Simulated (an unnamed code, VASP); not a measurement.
Two plane-wave programs on PbO

POSCAR

```
PbO
1.0
    3.8383034800      0.0000000000      0.0000000000
    0.0000000000      3.8383034800      0.0000000000
    0.0000000000      0.0000000000      5.3007733193
Pb O
2 2
Direct
    0.0000000000      0.5000000000      0.2334721200
    0.5000000000      0.0000000000      0.7665278800
    0.0000000000      0.0000000000      0.0000000000
    0.5000000000      0.5000000000      0.0000000000
```

File INCAR.step1:

```
SYSTEM = PbO
PREC = Accurate
ENCUT = 520
EDIFF = 1E-5
ISMEAR = 0
SIGMA = 0.01
LREAL = .FALSE.
LASPH = .TRUE.
NELM = 60
ALGO = Normal
ISIF = 2
LWAVE = .TRUE.
LCHARG = .FALSE.
GGA = PE
NBANDS = 28
KPAR = 2
```

The input INCAR.step2:

```
SYSTEM = PbO
PREC = Accurate
ENCUT = 520
EDIFF = 1E-7
ISMEAR = 0
SIGMA = 0.01
LREAL = .FALSE.
LASPH = .TRUE.
NELM = 60
ALGO = Normal
ISIF = 2
LWAVE = .FALSE.
LCHARG = .FALSE.
GGA = PE
LHFCALC = .TRUE.
HFSCREEN = 0.2079
PRECFOCK = Normal
ISTART = 1
NBANDS = 28
KPAR = 2
```

File KPOINTS:

```
Automatic mesh
0
G
  4 4 4
  0 0 0
```

Input for the unnamed code:

```yaml
crystal:
  lattice:
    - [3.83830348, 0.0, 0.0]
    - [0.0, 3.83830348, 0.0]
    - [0.0, 0.0, 5.3007733193]
  atoms:
    - { symbol: Pb, position: [0.0, 0.5, 0.23347212] }
    - { symbol: Pb, position: [0.5, 0.0, 0.76652788] }
    - { symbol: O, position: [0.0, 0.0, 0.0] }
    - { symbol: O, position: [0.5, 0.5, 0.0] }
kpoints:
  mp_grid: { grid: [4, 4, 4] }
  band_path:
    path:
      - [0.0, 0.0, 0.0]
      - [0.0, 0.5, 0.0]
      - [0.5, 0.5, 0.0]
      - [0.0, 0.0, 0.5]
      - [0.0, 0.5, 0.5]
      - [0.5, 0.5, 0.5]
    npoints: 1
hamiltonian:
  xc: hse06
scf:
  occupations: { method: fixed }
  n_extra_bands: 5
output:
  forces: true
  stress: true
  eigenvalues: true
```

Change from the starting cell: epitaxial_xy strain -3.6%.

Alike in both runs: task single point; functional HSE06; k mesh 4 × 4 × 4; no spin polarisation.

|  | VASP | unnamed code |
| --- | --- | --- |
| version | VASP 6.6.1 | unnamed code |
| potentials or method | VASP PAW PBE potentials, release 64 (Pb_d, O) | plane waves, PAW |
| plane-wave cutoff (eV) | 520 | 420 |
| occupations | gaussian, width 0.01 eV | fixed |
| valence electrons in the cell | 40 | 40 |

|  | VASP | unnamed code | unnamed code less VASP |
| --- | --- | --- | --- |
| gap on the k mesh at the Fermi level (eV) | 1.66 | 1.66 | -0.004 |
| pressure (GPa) | 3.9 | 3.7 | -0.22 |
| traceless stress, the component that is largest in VASP (GPa) | -3.28 | -3.28 | +0.001 |
| rms of the force components (eV/Å) | 0.087 | 0.116 | +0.0287 |

Atom by atom the forces differ by 0.029 eV/Å (rms over components). The unnamed code's warnings: stress exchange threshold loose, stress scf threshold loose.

Spin-orbit coupling is off throughout.

Run times:

- unnamed code: 63 s of wall time on 4 threads of an Arm Neoverse N1, started by `dft run input.yaml --threads 4 --pin off --max-ram 5529MiB --backend cpu --events-out ev --progress --plain --runs-dir out`.

Each run was timed once on a host shared with other jobs, which can slow it. A time includes anything else that the run computed. The unnamed code was a development build.
